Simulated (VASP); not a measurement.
Crystal: Si2Ni.

```
CELL_PARAMETERS angstrom
0.00000 2.69316 2.69316
2.69316 0.00000 2.69316
2.69316 2.69316 0.00000
ATOMIC_POSITIONS crystal
Si 0.25000 0.25000 0.25000
Si 0.75000 0.75000 0.75000
Ni 0.00000 0.00000 0.00000
```

| Quantity | Value |
| --- | --- |
| Program | VASP 6.6.1 |
| Task | relaxation of cell and atoms |
| Functional | LDA |
| Potentials or basis | VASP PAW LDA potentials, release 64 (Si, Ni) |
| Cutoff | 600 eV |
| k mesh | 14 × 14 × 14 |
| Occupations | gaussian, width 0.1 eV |
| Spin | no spin polarisation |

At the start: pressure -2.9 GPa; volume 13.02 Å³/atom.

Q: Where does the relaxation end?

A: Over 3 steps the energy falls by 2.2 meV/atom and the volume is 12.79 Å³/atom (-1.8 %); space group Fm-3m (No. 225, to 0.1 Å) before and after.

The path:
| step | energy change (eV) | largest force (eV/Å) | pressure (GPa) | volume (Å³) |
| --- | --- | --- | --- | --- |
| 1 | 0.0000 | 0.0000 | -2.91 | 39.07 |
| 2 | -0.0013 | 0.0000 | 2.75 | 37.75 |
| 3 | -0.0065 | 0.0000 | -0.01 | 38.36 |

Final structure:
```
Si Ni
1.0
     0.00000    2.67688    2.67688
     2.67688    0.00000    2.67688
     2.67688    2.67688    0.00000
Si Ni
2 1
Direct
  0.25000 0.25000 0.25000
  0.75000 0.75000 0.75000
  0.00000 0.00000 0.00000
```

Cost: the LDA cell relaxation behind this (3 atoms in its input) took 2.5 min (wall time) on one MPI rank of Intel Xeon (Emerald Rapids). The command was `mpirun -np 1 vasp_std > vasp.out`. The host was shared with other jobs, which can slow a run.
